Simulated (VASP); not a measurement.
Tc3Ge:

```
CELL_PARAMETERS angstrom
0.00000 3.05695 3.05695
3.05695 0.00000 3.05695
3.05695 3.05695 0.00000
ATOMIC_POSITIONS crystal
Tc 0.25000 0.25000 0.25000
Tc 0.75000 0.75000 0.75000
Tc 0.50000 0.50000 0.50000
Ge 0.00000 0.00000 0.00000
```

Program: VASP 6.6.1. Alike in all runs: task single point; level LDA; potentials or basis VASP PAW LDA potentials, release 64 (Tc_pv, Ge_d); no spin polarisation; cell as given; cutoff (eV) 500; smearing methfessel-paxton 0.05 eV.

Order these runs on this cell by their pressure, lowest first.
A. k mesh 3 × 3 × 3
B. k mesh 6 × 6 × 6
C. k mesh 2 × 2 × 2

A (-12.3 GPa), B (-10.1 GPa), C (-6.8 GPa).

Caveats: some runs use coarse meshes; the cell stands under tension (at least some runs).

Time and hardware: 3 timed runs behind this (LDA single point; inputs of 4 atoms) took 11 to 35 s of wall time each, on one MPI rank of Intel Xeon 8259CL. The hosts were shared with other jobs, which can slow a run.
